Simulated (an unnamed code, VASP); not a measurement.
Two plane-wave programs on MnS

File INCAR:

```
SYSTEM = MnS
ALGO = Normal ; EDIFF = 1E-6
ENCUT = 500 ; GGA = PE
GGA_COMPAT = .False. ; ISIF = 2
ISMEAR = 0 ; ISPIN = 2
LASPH = .True. ; LCHARG = .True.
LELF = .True. ; LMAXMIX = 4
LORBIT = 11 ; LREAL = .False.
LVHAR = .True. ; LWAVE = .False.
MAGMOM = 5 -5 0 0 ; NBANDS = 31
NELM = 200 ; PREC = Accurate
SIGMA = 0.05
```

KPOINTS

```
k-points
0
Gamma
  8 8 6
  0 0 0
```

POSCAR

```
MnS
1.0
    0.0000000000      2.8223248431     -2.8223248431
    0.0000000000      2.8223248431      2.8223248431
    5.6446496862      0.0000000000      0.0000000000
Mn S
2 2
Direct
    0.0000000000      0.0000000000      0.0000000000
    0.5000000000      0.5000000000      0.5000000000
    0.0000000000      0.5000000000      0.2500000000
    0.5000000000      1.0000000000      0.7500000000
```

Input for the unnamed code:

```yaml
crystal:
  lattice:
    - [0.0, 2.8223248431, -2.8223248431]
    - [0.0, 2.8223248431, 2.8223248431]
    - [5.6446496862, 0.0, 0.0]
  atoms:
    - { symbol: Mn, position: [0.0, 0.0, 0.0], spin: 5.0 }
    - { symbol: S, position: [0.0, 0.5, 0.25] }
    - { symbol: Mn, position: [0.5, 0.5, 0.5], spin: -5.0 }
    - { symbol: S, position: [0.5, 1.0, 0.75] }
basis:
  ecutwfc: 420
  ecutrho_ratio: 4
kpoints:
  mp_grid: { grid: [8, 8, 6] }
hamiltonian:
  xc: pbe
scf:
  occupations: { method: gaussian, width: 0.05 }
  lower_state_search: "off"
output:
  forces: true
  stress: true
  eigenvalues: true
  populations: true
magnetization:
  spin_polarized: true
```

Alike in both runs: task single point; functional PBE; k mesh 8 × 8 × 6; occupations gaussian, width 0.05 eV; collinear spin.

|  | VASP | unnamed code |
| --- | --- | --- |
| version | VASP 6.6.1 | unnamed code |
| potentials or method | VASP PAW PBE potentials, release 64 (Mn_pv, S) | scalar-relativistic, plane waves, PAW |
| plane-wave cutoff (eV) | 500 | 420 |
| valence electrons in the cell | 38 | 42 |

The unnamed code gave:

```
gap on the k mesh at the Fermi level (eV)                     : 1.43
least direct gap on the mesh (eV)                             : 1.77
pressure (GPa)                                                : -4.1
net moment per atom (μB)                                      : 0.00
size of the moment on the site where the two differ most (μB) : 4.02
```

Estimate VASP's values.

gap on the k mesh at the Fermi level (eV): 1.43; least direct gap on the mesh (eV): 1.76; pressure (GPa): -4.1; net moment per atom (μB): 0.00; size of the moment on the site where the two differ most (μB): 4.16.

Site moments also hang on the region over which each program counts them. VASP's potentials hold 38 valence electrons a cell and the unnamed code's 42, so a difference there can come from the potentials and not from the codes.

Cost of the runs:

|  | unnamed code | VASP |
| --- | --- | --- |
| wall time | 75 s | not given |
| run on | 2 threads | 1 core |
| processor | AMD EPYC (Zen 3) | virtual AMD Turin |
| launch command | `dft run input.yaml --threads 2 --pin off --max-ram 5120MiB --backend cpu --events-out ev --progress --plain --runs-dir out` | `mpirun -np 1 vasp_std > vasp.out` |

Each time is that of a single run on a host shared with other jobs, which can slow it. A time includes anything else that the run computed. The unnamed code was a development build. These times show the scale of the cost.
